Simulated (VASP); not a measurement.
Write the native input for VASP 6.6.1 that does the following.

* Task: single point
* Functional: PBEsol
* Potentials or basis: VASP PAW PBE potentials, release 64 (Zn, S, Se)
* Cutoff: 520 eV
* k mesh: 8 × 8 × 4
* Occupations: gaussian, width 0.02 eV
* Spin: no spin polarisation
* Dipole correction: no
* Further INCAR settings: ALGO = Normal; EDIFF = 1e-06; NBANDS = 46

The structure of Zn4Se3S lies in POSCAR:

```
Zn4Se3S
1.0
   -2.8060996072      2.8060996072      0.0000000000
   -2.8068721762     -5.6129717835      2.7663484947
    2.8071867933      2.8071867933      5.5343887671
Zn S Se
4 1 3
Direct
    0.0075614702      0.0151229404      0.0019456736
    0.7461098886      0.4922197772      0.2386128355
    0.4981483754     -0.0037032491      0.4997929537
    0.2482532482      0.4965064963      0.7599039090
    0.1883592443      0.3767184887      0.0635385506
    0.9357812141      0.8715624283      0.3079292796
    0.6873785331      0.3747570662      0.5618523915
    0.4384080261      0.8768160521      0.8164244064
```

This cell differs from its parent crystal: strained cell.

These files were run (other wordings do the same):

INCAR

```
  ALGO = Normal
  EDIFF = 1E-6
  ENCUT = 520
  GGA = PS
  ISIF = 2
  ISMEAR = 0
  LASPH = T
  LCHARG = T
  LELF = T
  LREAL = F
  LVHAR = T
  LWAVE = F
  NBANDS = 46
  NELM = 80
  PREC = Accurate
  SIGMA = 0.02
```

KPOINTS

```
k-points
0
Gamma
  8 8 4
```

Potentials or basis: VASP PAW PBE potentials, release 64 (Zn, S, Se).

Command:

```console
$ cat potpaw_PBE.64/Zn/POTCAR potpaw_PBE.64/S/POTCAR potpaw_PBE.64/Se/POTCAR > POTCAR
$ mpirun -np 1 vasp_std > vasp.out
```

It gave:

The pressure is -0.6 GPa. The largest force is 0.004 eV/Å and the band gap on the k mesh is 1.31 eV.

Caveat: the cell differs from its parent crystal (strained cell); the PAW data sets were made with another functional, which shifts forces and pressure a little.

Run time: 12 min on 1 thread of Intel(R) Xeon(R) Platinum 8259CL CPU @ 2.50GHz (Skylake/Cascade Lake) (shared host), peak memory 0.63 GiB.
